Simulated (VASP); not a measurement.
CO2:

```xyz
9
Lattice="5.0311 0.0000 0.0000 -2.5155 4.3571 0.0000 0.0000 0.0000 5.5349" Properties=species:S:1:pos:R:3 pbc="T T T"
C     2.3395    0.0000    1.8450
C    -1.1697    2.0260    3.6899
C     1.3458    2.3310    0.0000
O     1.4037    1.1851    1.1789
O     3.3029    0.6231    3.0239
O     2.8401    2.5489    4.8689
O     0.3245    1.8082    4.3560
O    -1.1119    3.1719    2.5110
O     0.7874    3.7340    0.6660
```

- Program: VASP 6.6.1
- Task: relaxation of cell and atoms
- Functional: PBE
- Potentials or basis: VASP PAW PBE potentials, release 64 (C, O)
- Cutoff: 600 eV
- k mesh: 6 × 6 × 4
- Occupations: gaussian, width 0.1 eV
- Spin: no spin polarisation

At the start: pressure -38.7 GPa; volume 13.48 Å³/atom.

Task: Where does the relaxation end?

Result: Over 13 steps the energy falls by 1231.6 meV/atom and the volume is 7.38 Å³/atom (-45.2 %); space group P3_121 (No. 152, to 0.1 Å) before and after.

Step by step:
```
step  energy change (eV)  largest force (eV/Å)  pressure (GPa)  volume (Å³)
   1              0.0000                1.1239          -38.72       121.33
   2            -10.0328                2.1843            2.01        72.63
   3            -10.0378                2.0890           -0.47        73.30
   4            -10.7873                0.8452           -0.08        69.90
   5            -10.7941                0.8777            0.02        69.56
   6            -10.8950                0.7213           -1.73        68.94
   7            -10.9026                0.6897           -1.48        69.07
   8            -11.0142                0.3180           -1.19        68.07
   9            -11.0449                0.3660           -0.38        67.23
  10            -11.0789                0.1778           -0.17        66.66
  11            -11.0828                0.0844           -0.04        66.39
  12            -11.0828                0.0904           -0.03        66.41
  13            -11.0844                0.0313            0.23        66.43
```

Final structure:
```
C O
1.0
     4.07159    0.00000    0.00000
    -2.03580    3.52610    0.00000
     0.00000    0.00000    4.62693
C O
3 6
Direct
  0.46448 0.00000 0.33333
  0.00000 0.46448 0.66667
  0.53552 0.53552 0.00000
  0.39247 0.28421 0.23590
  0.71579 0.10825 0.56923
  0.89175 0.60753 0.90257
  0.28421 0.39247 0.76410
  0.10825 0.71579 0.43077
  0.60753 0.89175 0.09743
```

Caveat: the volume moved by over 15 % at a fixed basis, so the end points are rough.

Time and hardware: the PBE cell relaxation behind this (9 atoms in its input) took 5.2 min on one MPI rank of Intel Xeon 6975P-C (Granite Rapids). Command: `mpirun -np 1 vasp_std > vasp.out`. The host was shared, so the time is rough.
